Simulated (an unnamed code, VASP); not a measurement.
# YbSe2 in VASP and in the unnamed code

```
Yb Se
1.0
     0.00000    3.40860    3.40860
     3.40860    0.00000    3.40860
     3.40860    3.40860    0.00000
Yb Se
1 2
Direct
  0.00000 0.00000 0.00000
  0.25000 0.25000 0.25000
  0.75000 0.75000 0.75000
```

Alike in both runs: task single point; functional PBE; k mesh 10 × 10 × 10; occupations gaussian, width 0.05 eV; collinear spin.

|  | VASP | unnamed code |
| --- | --- | --- |
| version | VASP 6.6.1 | unnamed code |
| potentials or method | VASP PAW PBE potentials, release 64 (Yb, Se) | scalar-relativistic, plane waves, PAW |
| plane-wave cutoff (eV) | 520 | 420 |
| valence electrons in the cell | 36 | 56 |

The unnamed code gave:

* pressure (GPa): 0.0
* net moment per atom (μB): 0.00

**Question.** Estimate VASP's values.

**Answer.** Pressure (GPa): -0.1; net moment per atom (μB): 0.00.

VASP's potentials hold 36 valence electrons a cell and the unnamed code's 56, so a difference there can come from the potentials and not from the codes. The unnamed code's warnings: given moment on shells, seeded moment not kept.

Spin-orbit coupling is off throughout.

Cost of the runs:

|  | VASP | unnamed code |
| --- | --- | --- |
| wall time | not given | 18 s |
| run on | 1 core | 2 threads |
| processor | AMD EPYC 9R45 (Zen 5) | Arm Neoverse V1 |
| launch command | `mpirun -np 1 vasp_std > vasp.out` | `dft run input.yaml --threads 2 --pin off --max-ram 2662MiB --backend cpu --events-out ev --progress --plain --runs-dir out` |

Each time is that of a single run on a host shared with other jobs, which can slow it. A time includes anything else that the run computed. The unnamed code was a development build. These times show the scale of the cost.
